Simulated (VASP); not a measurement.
Write the native input for VASP 6.6.1 that does the following.

* Task: relaxation of cell and atoms
* Functional: PBE
* Potentials or basis: VASP PAW PBE potentials, release 64 (Bi_d, Se)
* Cutoff: 500 eV
* k mesh: 4 × 4 × 4
* Occupations: gaussian, width 0.2 eV
* Spin: no spin polarisation
* Dipole correction: no
* Further INCAR settings: ALGO = Normal; EDIFF = 1e-07; IBRION = 2; EDIFFG = -0.08; NSW = 36; ISIF = 3

The structure of BiSe4 lies in POSCAR:

```
BiSe4
1.0
   -3.3114857000      3.3114857000      3.3114857000
    3.3114857000     -3.3114857000      3.3114857000
    3.3114857000      3.3114857000     -3.3114857000
Bi Se
1 4
Direct
    0.0000000000      0.0000000000      0.0000000000
    0.0000000000      0.0000000000      0.5000000000
    0.5000000000      0.0000000000      0.0000000000
    0.0000000000      0.5000000000      0.0000000000
    0.5000000000      0.5000000000      0.5000000000
```

The cell was generated, and may not be a known phase.

The input as run:

INCAR

```
SYSTEM = BiSe4
PREC = Accurate
ENCUT = 500
EDIFF = 1E-7
ISMEAR = 0
SIGMA = 0.2
LREAL = .FALSE.
LASPH = .TRUE.
NELM = 120
ALGO = Normal
ISIF = 3
LWAVE = .FALSE.
LCHARG = .FALSE.
GGA = PE
IBRION = 2
NSW = 36
EDIFFG = -0.08
GGA_COMPAT = .FALSE.
NELMIN = 4
```

KPOINTS

```
regular mesh
0
G
  4 4 4
  0 0 0
```

Potentials or basis: VASP PAW PBE potentials, release 64 (Bi_d, Se).

The run is started by

```sh
$ cat potpaw_PBE.64/Bi_d/POTCAR potpaw_PBE.64/Se/POTCAR > POTCAR
$ mpirun -np 1 vasp_std > vasp.out
```

It gave:

The relaxed volume is 30.33 Å³/atom. The relaxed cell is a = 5.818 Å, b = 5.818 Å, c = 5.818 Å, α = 109.47°, β = 109.47°, γ = 109.47° and the space group after relaxing (to 0.1 Å) is Im-3m (No. 229). The energy gained by relaxing is 8.0 meV/atom, the ionic steps are 3 and the pressure after relaxing is 0.0 GPa. The band gap on the k mesh is zero (an odd number of electrons rules out a gap without spin polarisation).

Caveat: spin-orbit coupling is left out, which moves the levels of the heavy elements; an odd number of electrons without spin polarisation forces a metal; a magnetic or distorted state may lie lower.

It took 2 min on 1 thread of Intel Xeon 8481C (shared host), peak memory 0.27 GiB.
